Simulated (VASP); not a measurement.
Input of a VASP 6.6.1 run:

INCAR

```
SYSTEM = Sb
PREC = Accurate
ENCUT = 520
EDIFF = 1E-6
ISMEAR = -1
SIGMA = 0.1
LREAL = .FALSE.
LASPH = .TRUE.
NELM = 80
ALGO = Normal
ISIF = 2
LWAVE = .FALSE.
LCHARG = .TRUE.
GGA = RE
LELF = .TRUE.
LVHAR = .TRUE.
NBANDS = 18
```

File KPOINTS:

```
Automatic mesh
0
G
  14 14 4
  0 0 0
```

File POSCAR:

```
Sb
1.0
    3.4473605012      0.0000000000      0.0000000000
   -1.7236802506      2.9855017701      0.0000000000
    0.0000000000      0.0000000000     11.7042141056
Sb
4
Direct
    0.0000000000      0.0000000000      1.0000000000
    0.0000000000      0.0000000000      0.5000000000
    0.3333333333      0.6666666667      0.2500000000
    0.6666666667      0.3333333333      0.7500000000
```

Potentials or basis: VASP PAW PBE potentials, release 64 (Sb).

Command:

```console
$ cat potpaw_PBE.64/Sb/POTCAR > POTCAR
$ mpirun -np 1 vasp_std > vasp.out
```

Problem. Estimate the band gap on the k mesh.

Solution. Zero (bands 10 and 11 overlap by 6.04 eV).

Problem. What does it give for the pressure?

Solution. -3.7 GPa.

Stress tensor (GPa, compression positive):
```
-3.77  0.00  0.00
 0.00 -3.77  0.00
 0.00  0.00 -3.68
```

Caveat: the cell stands under tension; the PAW data sets were made with another functional, which shifts forces and pressure a little; spin-orbit coupling is left out, which moves the levels of the heavy elements.

Timing: the revPBE single point behind this (4 atoms in its input) needed 91 s on one MPI rank of AMD EPYC 9R45 (Zen 5). The host was shared, so the time is rough.
